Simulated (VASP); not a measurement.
# InAs in VASP: a series of runs, part 2 of 2

VASP 6.6.1.

### Step 4. Single point, PBE+D3(BJ) (layers slid over each other)

The input, INCAR:

```
PREC = Accurate ; ENCUT = 400
EDIFF = 1E-6 ; ISMEAR = 0
SIGMA = 0.05 ; LREAL = F
LASPH = T ; NELM = 120
ALGO = Normal ; ISIF = 2
LWAVE = F ; LCHARG = F
LDIPOL = T ; IDIPOL = 3
DIPOL = 0.5 0.5 0.387 ; GGA = PE
IVDW = 12 ; NBANDS = 26
GGA_COMPAT = F ; NELMDL = -8
```

The input, KPOINTS:

```
regular mesh
0
Gamma
  6 6 1
```

The input, POSCAR:

```
InAs
1.0
    4.3353559979      0.0000000000      0.0000000000
   -2.1676779990      3.7545284287      0.0000000000
    0.0000000000      0.0000000000     18.8390615430
In As
2 2
Direct
    0.3333333333      0.6666666667      0.2744048986
    0.5555555556      0.4444444444      0.5350086850
    0.6666666667      0.3333333333      0.2388654015
    0.8888888889      0.1111111111      0.4994691880
```

Potentials or basis: VASP PAW PBE potentials, release 64 (In_d, As).

Run with:

```sh
cat potpaw_PBE.64/In_d/POTCAR potpaw_PBE.64/As/POTCAR > POTCAR
mpirun -np 1 vasp_std > vasp.out
```

OUTCAR:

```text
PREC = Accurate
   ENCUT = 400
   EDIFF = 1E-6
   ISMEAR = 0
   LREAL = F
   LASPH = T
   NELM = 120
   ISIF = 2
   GGA = PE
   IVDW = 12
   NELMDL = -8
 IVDW          = 12

 ion  position               nearest neighbor table
   1  0.333  0.667  0.274-   3 2.59   3 2.59   3 2.59
   2  0.556  0.444  0.535-   4 2.59   4 2.59   4 2.59
   3  0.667  0.333  0.239-   1 2.59   1 2.59   1 2.59
   4  0.889  0.111  0.499-   2 2.59   2 2.59   2 2.59

  LATTYP: Found a hexagonal cell.
 ALAT       =     4.3353559979
 C/A-ratio  =     4.3454474216
[... 569 lines left out ...]
  --------------------------------------------------------------------------------------
  -------------------------------------------------------------------------------------
  Total      -0.03101    -0.07468    -0.57705    -0.03782    -0.02725     0.04720
  in kB      -0.16203    -0.39019    -3.01497    -0.19759    -0.14238     0.24662
  external pressure =       -1.19 kB  Pullay stress =        0.00 kB

 VOLUME and BASIS-vectors are now :
 -----------------------------------------------------------------------------
  energy-cutoff  :      400.00
  volume of cell :      306.65
      direct lattice vectors                 reciprocal lattice vectors
     4.335355998  0.000000000  0.000000000     0.230661565  0.133172517  0.000000000
    -2.167677999  3.754528429  0.000000000     0.000000000  0.266345033  0.000000000
     0.000000000  0.000000000 18.839061543     0.000000000  0.000000000  0.053081200

 POSITION                                       TOTAL-FORCE (eV/Angst)
 -----------------------------------------------------------------------------------
     -0.00000      2.50302      5.16953         0.003682     -0.002126      0.116533
      1.44512      1.66868     10.07906         0.002626     -0.001516     -0.029905
      2.16768      1.25151      4.50000        -0.012376      0.007146      0.002579
      3.61280      0.41717      9.40953         0.006069     -0.003504     -0.089207
 -----------------------------------------------------------------------------------
    total drift:                               -0.000380      0.000219     -0.000580

  FREE ENERGIE OF THE ION-ELECTRON SYSTEM (eV)
  ---------------------------------------------------
  free  energy   TOTEN  =       -14.5102095835 eV

  energy  without entropy=      -14.5094990310  energy(sigma->0) =      -14.50985431

 vacuum level on the upper side and lower side of the slab         2.313         4.043
```

Run time: 2.1 min. Hardware: 1 thread of Intel Xeon 8481C, shared host; peak memory 0.33 GiB.

What came out:

```
Free energy                : -14.5102 eV
Largest force              : 0.117 eV/Å
Band gap on the k mesh     : 0.11 eV
Dispersion energy per atom : -0.170 eV
```

Forces in eV/Å, atoms in the order of the input:
```
In   0.004 -0.002  0.117
In   0.003 -0.002 -0.030
As  -0.012  0.007  0.003
As   0.006 -0.004 -0.089
```

Levels at points of the mesh, in eV from the valence-band top:
```tsv
k point	band 15	band 16	band 17	band 18	band 19	band 20	band 21	band 22
(0.00, 0.00, 0.00)	-0.77	-0.76	0.00	0.00	0.11	0.85	2.41	3.77
(0.50, 0.00, 0.00)	-2.00	-1.29	-1.23	-0.44	0.83	1.77	1.97	2.79
(0.50, 0.50, 0.00)	-2.01	-1.27	-1.24	-0.48	0.91	1.66	2.05	2.81
```

Caveat: the cell differs from its parent crystal (layers slid over each other); semilocal functionals underestimate gaps, and a narrow one can read as zero; spin-orbit coupling is left out, which moves the levels of the heavy elements.

### Step 5. Single point, PBE+D3(BJ) (layers slid over each other)

The input, INCAR:

```
SYSTEM = InAs
PREC = Accurate ; ENCUT = 400
EDIFF = 1E-6 ; ISMEAR = 0
SIGMA = 0.05 ; LREAL = .False.
LASPH = .True. ; NELM = 120
ALGO = Normal ; ISIF = 2
LWAVE = .False. ; LCHARG = .True.
LDIPOL = .True. ; IDIPOL = 3
DIPOL = 0.5 0.5 0.413 ; GGA = PE
IVDW = 12 ; LELF = .True.
LVHAR = .True. ; LVACPOTAV = .True.
NBANDS = 26 ; GGA_COMPAT = .False.
NELMDL = -8
```

The input, KPOINTS:

```
Automatic mesh
0
Gamma
  6 6 1
  0 0 0
```

The input, POSCAR:

```
InAs
1.0
    4.3353559979      0.0000000000      0.0000000000
   -2.1676779990      3.7545284287      0.0000000000
    0.0000000000      0.0000000000     18.8390615430
In As
2 2
Direct
    0.3333333333      0.6666666667      0.2744048986
    0.4444444444      0.5555555556      0.5880898854
    0.6666666667      0.3333333333      0.2388654015
    0.7777777778      0.2222222222      0.5525503883
```

Run with:

```sh
cat potpaw_PBE.64/In_d/POTCAR potpaw_PBE.64/As/POTCAR > POTCAR
mpirun -np 1 vasp_std > vasp.out
```

Run time: 3.2 min. Hardware: 1 thread of Intel Xeon 8481C, shared host; peak memory 0.33 GiB.

Results (log left out):

```yaml
Free_energy: -14.4216 eV
Largest_force: 0.067 eV/Å
Band_gap_on_the_k_mesh: 0.10 eV
Dispersion_energy_per_atom: -0.152 eV
```

Forces in eV/Å, atoms in the order of the input:
```
In   0.000  0.000  0.067
In   0.001  0.000 -0.014
As  -0.002  0.001 -0.013
As   0.002 -0.001 -0.040
```

Levels at points of the mesh, in eV from the valence-band top:
```csv
k point,band 16,band 17,band 18,band 19,band 20,band 21
"(0.00, 0.00, 0.00)",-0.74,0.00,0.00,0.10,0.85,2.42
"(0.50, 0.00, 0.00)",-1.24,-1.22,-0.46,0.94,1.71,2.00
"(0.50, 0.50, 0.00)",-1.24,-1.22,-0.46,0.95,1.69,2.01
```

Caveat: the cell differs from its parent crystal (layers slid over each other); semilocal functionals underestimate gaps, and a narrow one can read as zero; spin-orbit coupling is left out, which moves the levels of the heavy elements.

### Step 6. The runs side by side

| cell | gap on the mesh (eV) | largest force (eV/Å) |
| --- | --- | --- |
| as given, atomic positions A | 0.06 | 0.29 |
| as given, atomic positions B | 0.08 | 0.34 |
| as given, atomic positions C | 0.11 | 0.12 |
| as given, atomic positions D | 0.10 | 0.07 |

Alike in all rows: task single point; level PBE+D3(BJ); potentials or basis VASP PAW PBE potentials, release 64 (In_d, As); no spin polarisation; k mesh 6 × 6 × 1; cutoff (eV) 400; smearing gaussian 0.05 eV.

Caveats: semilocal functionals underestimate gaps, and a narrow one can read as zero; spin-orbit coupling is left out, which moves the levels of the heavy elements.

Total energies depend on the potentials used, so only differences within one code and one set of settings carry meaning.
